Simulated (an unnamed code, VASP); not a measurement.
**Two plane-wave programs on Ti**

```
CELL_PARAMETERS angstrom
4.45126 0.00000 0.00000
-2.22563 3.85490 0.00000
0.00000 0.00000 2.77102
ATOMIC_POSITIONS crystal
Ti 0.00000 0.00000 0.00000
Ti 0.33333 0.66667 0.50000
Ti 0.66667 0.33333 0.50000
```

Alike in both runs: functional LDA; k mesh 12 × 12 × 14; occupations gaussian, width 0.1 eV; no spin polarisation.

The unnamed code relaxed the structure, and its values are those at the end. VASP's run is a single point on that final structure, the one shown.

|  | VASP | unnamed code |
| --- | --- | --- |
| version | VASP 6.6.1 | unnamed code |
| potentials or method | VASP PAW LDA potentials, release 64 (Ti_sv) | scalar-relativistic, plane waves, PAW |
| plane-wave cutoff (eV) | 550 | 420 |
| valence electrons in the cell | 36 | 36 |

VASP gave:

| Property | Result |
| --- | --- |
| gap on the k mesh at the Fermi level (eV) | none |
| pressure (GPa) | -0.1 |

Question: Which values does the unnamed code return?

Answer: gap on the k mesh at the Fermi level (eV): none; pressure (GPa): 0.0.

LDA's correlation is that of Perdew and Zunger in VASP and of Perdew and Wang (1992) in the unnamed code. A gap of «none» marks a metal or a gap that the smearing closes.

Run times:

- unnamed code: 57 s of wall time on 1 thread of an Arm Neoverse V2, started by `dft run input.yaml --threads 1 --pin off --max-ram 2560MiB --backend cpu --events-out ev --progress --plain --runs-dir out`.

Each run was timed once on a shared host, so it is rough. The unnamed code's time covers its whole relaxation, of 6 steps. The unnamed code was a development build. These times show the scale of the cost.
